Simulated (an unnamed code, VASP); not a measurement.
One calculation of HfSi4, two programs

Contents of INCAR:

```
SYSTEM = HfSi4
PREC = Accurate
ENCUT = 600
EDIFF = 1E-6
ISMEAR = 0
SIGMA = 0.1
LREAL = .False.
LASPH = .True.
NELM = 60
ALGO = Normal
ISIF = 3
LWAVE = .False.
LCHARG = .False.
GGA = PE
IBRION = 2
NSW = 90
EDIFFG = -0.04
```

File KPOINTS:

```
regular mesh
0
Gamma
  4 4 4
  0 0 0
```

POSCAR

```
HfSi4
1.0
   -2.6989956700      2.6989956700      2.6989956700
    2.6989956700     -2.6989956700      2.6989956700
    2.6989956700      2.6989956700     -2.6989956700
Hf Si
1 4
Direct
    0.0000000000      0.0000000000      0.0000000000
    0.0000000000      0.0000000000      0.5000000000
    0.0000000000      0.5000000000      0.0000000000
    0.5000000000      0.0000000000      0.0000000000
    0.5000000000      0.5000000000      0.5000000000
```

Input for the unnamed code:

```yaml
crystal:
  lattice:
    - [-2.69899567, 2.69899567, 2.69899567]
    - [2.69899567, -2.69899567, 2.69899567]
    - [2.69899567, 2.69899567, -2.69899567]
  atoms:
    - { symbol: Hf, position: [0.0, 0.0, 0.0] }
    - { symbol: Si, position: [0.0, 0.0, 0.5] }
    - { symbol: Si, position: [0.0, 0.5, 0.0] }
    - { symbol: Si, position: [0.5, 0.0, 0.0] }
    - { symbol: Si, position: [0.5, 0.5, 0.5] }
basis:
  ecutwfc: 420
kpoints:
  mp_grid: { grid: [4, 4, 4] }
hamiltonian:
  xc: pbe
scf:
  occupations: { method: gaussian, width: 0.1 }
  lower_state_search: "off"
output:
  forces: true
  stress: true
  eigenvalues: true
relax:
  adjacent_minimum: "off"
  f_tol: 0.04
  max_steps: 70
  cell: { stress_tol: 0.4 }
```

Change from the starting cell: species swapped into the MnGa4 type (Im-3m, No. 229).

Alike in both runs: task relaxation of cell and atoms; functional PBE; k mesh 4 × 4 × 4; occupations gaussian, width 0.1 eV; no spin polarisation.

```csv
,VASP,unnamed code
version,VASP 6.6.1,unnamed code
potentials or method,"VASP PAW PBE potentials, release 64 (Hf_pv, Si)","scalar-relativistic, plane waves, PAW"
plane-wave cutoff (eV),600,420
valence electrons in the cell,26,42
```

The unnamed code gave:

* gap on the k mesh at the Fermi level, each at its own relaxed structure (eV): none
* relaxed volume (Å³/atom): 20.24
* relaxed length of the cell vector where the two differ most in proportion (Å): 5.084

Question: Estimate VASP's values.

Answer: gap on the k mesh at the Fermi level, each at its own relaxed structure (eV): none; relaxed volume (Å³/atom): 20.41; relaxed length of the cell vector where the two differ most in proportion (Å): 5.099.

A gap of «none» marks a metal or a gap that the smearing closes. VASP's potentials hold 26 valence electrons a cell and the unnamed code's 42, so a difference there can come from the potentials and not from the codes.

The k mesh is coarse, so the values compare programs but aren't converged. Spin-orbit coupling is off throughout. Noted on VASP's run: the volume moved by over 15 %.

Run times:

- unnamed code: 31 s of wall time on 1 thread of an Intel Xeon at 2.5 GHz (Skylake/Cascade Lake), started by `dft run input.yaml --threads 1 --pin off --max-ram 2560MiB --backend cpu --events-out ev --progress --plain --runs-dir out`.

Each run was timed once on a host shared with other jobs, which can slow it. The unnamed code's time covers its whole relaxation, of 7 steps. The unnamed code was a development build.
